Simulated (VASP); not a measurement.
Set up this calculation in VASP 6.6.1, as the native input.

```
Task                   : single point
Functional             : PBE
Potentials or basis    : VASP PAW PBE potentials, release 64 (Te, Pt, W_sv)
Cutoff                 : 500 eV
k mesh                 : 3 × 3 × 3
Occupations            : gaussian, width 0.2 eV
Spin                   : no spin polarisation
Dipole correction      : no
Further INCAR settings : ALGO = Normal; EDIFF = 1e-06; NBANDS = 52
```

The structure of TePtW5 lies in POSCAR:

```
TePtW5
1.0
    2.7281136575      1.5750771523      4.8705645481
   -2.7281136575      1.5750771523      4.8705645481
    0.0000000000     -3.1501543112      4.8705645460
Te Pt W
1 1 5
Direct
    0.5000000000      0.5000000000      0.5000000000
    0.0000000000      0.0000000000      0.0000000000
    0.6807622402      0.6807622402      0.6807622402
    0.3192377598      0.3192377598      0.3192377598
    0.0000000000      0.0000000000      0.5000000000
    0.5000000000      0.0000000000      0.0000000000
    0.0000000000      0.5000000000      0.0000000000
```

The cell was generated, and may not be a known phase.

The input as run:

INCAR

```
SYSTEM = TePtW5
PREC = Accurate ; ENCUT = 500
EDIFF = 1E-6 ; ISMEAR = 0
SIGMA = 0.2 ; LREAL = .False.
LASPH = .True. ; NELM = 120
ALGO = Normal ; ISIF = 2
LWAVE = .False. ; LCHARG = .False.
GGA = PE ; NBANDS = 52
GGA_COMPAT = .False.
```

KPOINTS

```
Automatic mesh
0
Gamma
  3 3 3
  0 0 0
```

Potentials or basis: VASP PAW PBE potentials, release 64 (Te, Pt, W_sv).

The run is started by

```sh
$ cat potpaw_PBE.64/Te/POTCAR potpaw_PBE.64/Pt/POTCAR potpaw_PBE.64/W_sv/POTCAR > POTCAR
$ mpirun -np 1 vasp_std > vasp.out
```

It gave:

```
Pressure               : 0.3 GPa
Largest force          : 0.014 eV/Å
Band gap on the k mesh : zero (bands 43 and 44 overlap by 0.10 eV)
```

Caveat: the k points lie up to 0.47 Å⁻¹ apart; spin-orbit coupling is left out, which moves the levels of the heavy elements.

Wall time 94 s on 1 thread of Intel(R) Xeon(R) Processor (Emerald Rapids), on a shared host, peak memory 0.26 GiB.
